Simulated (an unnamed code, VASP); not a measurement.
## KBr in VASP and in the unnamed code

File POSCAR:

```
KBr
1.0
    0.0000000000      3.3500000000      3.3500000000
    3.3500000000      0.0000000000      3.3500000000
    3.3500000000      3.3500000000      0.0000000000
K Br
1 1
Direct
    0.0000000000      0.0000000000      0.0000000000
    0.5000000000      0.5000000000      0.5000000000
```

File INCAR.step1:

```
PREC = Accurate ; ENCUT = 520
ISMEAR = -1 ; SIGMA = 0.02
LREAL = False ; LASPH = True
NELM = 60 ; NBANDS = 15
GGA = PE ; ALGO = Normal
EDIFF = 1E-4 ; LWAVE = True
LCHARG = False
```

The input INCAR.step2:

```
PREC = Accurate ; ENCUT = 520
EDIFF = 1E-6 ; ISMEAR = -1
SIGMA = 0.02 ; LREAL = False
LASPH = True ; NELM = 60
ALGO = Normal ; ISIF = 2
LWAVE = False ; LCHARG = False
METAGGA = R2SCAN ; LMIXTAU = True
NBANDS = 15 ; ISTART = 1
```

Contents of KPOINTS:

```
Automatic mesh
0
Gamma
  6 6 6
```

Input for the unnamed code:

```yaml
crystal:
  lattice:
    - [0, 3.35, 3.35]
    - [3.35, 0, 3.35]
    - [3.35, 3.35, 0]
  atoms:
    - { symbol: K, position: [0, 0, 0] }
    - { symbol: Br, position: [0.5, 0.5, 0.5] }
kpoints:
  mp_grid: { grid: [6, 6, 6] }
hamiltonian:
  xc: r2scan
  pseudopotentials:
    kind: all_electron
    relativity: scalar
    datasets: crystal
    dataset_attempts: all
    nuclear_model: point
scf:
  occupations: { method: fermi_dirac, width: 0.02 }
  convergence: { dr2_threshold: "1e-9 eV" }
  max_iter: 300
output:
  forces: true
  stress: true
  eigenvalues: true
```

Alike in both runs: task single point; functional r2SCAN; k mesh 6 × 6 × 6; occupations fermi-dirac, width 0.02 eV; no spin polarisation.

|  | VASP | unnamed code |
| --- | --- | --- |
| version | VASP 6.6.1 | unnamed-code development build |
| potentials or method | VASP PAW PBE potentials, release 64 (K_sv, Br), cutoff 520 eV | plane waves, all-electron PAW datasets generated for the crystal |

VASP gave:

* gap on the k mesh at the Fermi level (eV): 4.95

Task: Estimate the unnamed code's values.

Result: gap on the k mesh at the Fermi level (eV): 4.96.

VASP's potentials were made for PBE, not for r2SCAN. The unnamed code ran all-electron here, and VASP with PAW potentials.

Launch command: `mpirun -np 1 vasp_std > vasp.out`.
